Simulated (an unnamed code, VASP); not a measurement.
# HgRu: VASP beside the unnamed code

```xyz
2
Lattice="0.0000 2.6979 2.6979 2.6979 0.0000 2.6979 2.6979 2.6979 0.0000" Properties=species:S:1:pos:R:3 pbc="T T T"
Hg    0.0000    0.0000    0.0000
Ru    1.3490    1.3490    1.3490
```

Alike in both runs: task single point; functional r2SCAN; k mesh 8 × 8 × 8; occupations fermi-dirac, width 0.15 eV; no spin polarisation.

|  | VASP | unnamed code |
| --- | --- | --- |
| version | VASP 6.6.1 | unnamed code |
| potentials or method | VASP PAW PBE potentials, release 64 (Hg, Ru_pv) | PAW plane waves |
| plane-wave cutoff (eV) | 550 | 500 |
| valence electrons in the cell | 26 | 36 |

```tsv
	VASP	unnamed code	unnamed code less VASP
gap on the k mesh at the Fermi level (eV)	none	none	-
pressure (GPa)	50.7	46.9	-3.78
```

VASP's potentials were made for PBE, not for r2SCAN. A gap of «none» marks a metal or a gap that the smearing closes. Both programs put the cell under a high pressure, so it lies far from rest at this level. VASP's potentials hold 26 valence electrons a cell and the unnamed code's 36, so a difference there can come from the potentials and not from the codes.

Neither program's run includes spin-orbit coupling.

Time and hardware:

- unnamed code: 5.8 s of wall time on 1 thread of an Arm Neoverse V2, started by `dft run input.yaml --threads 1 --pin off --max-ram 2560MiB --backend cpu --events-out ev --progress --plain --runs-dir out`.

Each time is that of a single run on a shared host, so it is rough. A run may also have computed things that aren't shown. The unnamed code was a development build. These times show the scale of the cost.
